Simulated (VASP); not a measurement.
# Al16BHN15 (a cell with a defect): single point with PBE

The system is Al16BHN15 (a cell with a defect).

```
Al N B H
1.0
     6.25951    0.00000    0.00000
    -3.12976    5.42090    0.00000
     0.00000    0.00000   10.03481
Al N B H
16 15 1 1
Direct
  0.33296 0.16654 0.24916
  0.16573 0.33527 0.50141
  0.33034 0.16905 0.75331
  0.16838 0.33649 0.00252
  0.33627 0.66896 0.25006
  0.17521 0.83892 0.50558
  0.33212 0.66544 0.75246
  0.17328 0.83829 0.99524
  0.83539 0.17001 0.24892
  0.64592 0.29999 0.51096
  0.83910 0.17111 0.75415
  0.66499 0.33156 0.99681
  0.84033 0.67108 0.21714
  0.65767 0.85238 0.50927
  0.83553 0.66973 0.75138
  0.66604 0.83774 0.99671
  0.32518 0.16370 0.43990
  0.16986 0.33483 0.19218
  0.33210 0.17176 0.94030
  0.16826 0.33420 0.68989
  0.33394 0.67110 0.44122
  0.17883 0.83762 0.18480
  0.33323 0.66810 0.93989
  0.17109 0.83540 0.69365
  0.83239 0.17361 0.43990
  0.66605 0.32902 0.18652
  0.83561 0.17179 0.94096
  0.66690 0.33218 0.69489
  0.66887 0.83779 0.18732
  0.83368 0.67041 0.94256
  0.66839 0.83581 0.69444
  0.82665 0.66488 0.43159
  0.61331 0.51154 0.40566
```

| Property | Result |
| --- | --- |
| Program | VASP 6.6.1 |
| Task | single point |
| Functional | PBE |
| Potentials or basis | VASP PAW PBE potentials, release 64 (Al, N, B, H) |
| Cutoff | 520 eV |
| k mesh | 1 × 1 × 1 |
| Occupations | fermi-dirac, width 0.01 eV |
| Spin | collinear spin |
| Fixed moment | 2 μB |
| Dipole correction | no |
| Charge | 1 |
| Further INCAR settings | LREAL = Auto; ALGO = Normal; EDIFF = 1e-06; NBANDS = 90; NELECT = 126.0 |

- Largest force: 1.659 eV/Å
- Net moment: 2.00 μB per cell
- Site moments: Al -0.00, +0.00, -0.01, +0.03, +0.04 (each value once); N +0.03, +0.01, +0.02, +0.08, +0.04, +0.11, +0.05, -0.00 (each value once); B +0.60; H -0.01 μB
- Valence electrons inside the program's atomic spheres: Al 0.77, 0.78, 0.81, 0.82, 0.79, 0.76 (each value once); N 3.88, 3.87, 3.89, 3.86 (each value once); B 2.04; H 0.65

Forces in eV/Å, atoms in the order of the input:
```
Al   0.231 -0.062 -0.608
Al  -0.129  0.082 -0.338
Al   0.264 -0.098 -0.470
Al  -0.130  0.063 -0.512
Al   0.148  0.025 -0.551
Al  -0.030  0.066 -0.128
Al   0.139  0.067 -0.462
Al  -0.114  0.056 -0.358
Al   0.023 -0.100 -0.587
Al  -0.034  0.044 -0.131
Al  -0.049 -0.125 -0.458
Al  -0.101  0.065 -0.373
Al  -0.007 -0.256 -0.407
Al  -0.207 -0.001 -0.208
Al   0.110 -0.100 -0.525
Al  -0.122  0.093 -0.372
N    0.464 -0.422  0.841
N   -0.218  0.078  0.677
N    0.219 -0.162  0.474
N   -0.190  0.097  0.386
N    0.269  0.188  0.485
N   -0.411 -0.021  0.253
N    0.189 -0.027  0.462
N   -0.209  0.106  0.558
N    0.335 -0.055  0.484
N   -0.104  0.329  0.183
N    0.140 -0.145  0.479
N   -0.194  0.043  0.553
N   -0.030  0.041  0.224
N    0.205 -0.105  0.577
N   -0.199  0.171  0.561
B   -1.056 -1.250 -0.096
H    0.799  1.318 -0.615
```

Run time: 2.6 min on 1 thread of Intel Xeon 8481C (shared host), peak memory 0.58 GiB.

Caveat: the k points lie up to 1.16 Å⁻¹ apart, too coarse for converged energies, forces and pressures; the cell carries a net charge on a neutralising background, which shifts energy and pressure; the moment is held away from its start; the total moment is fixed, so each spin has its own Fermi level and the state may be an excited one.
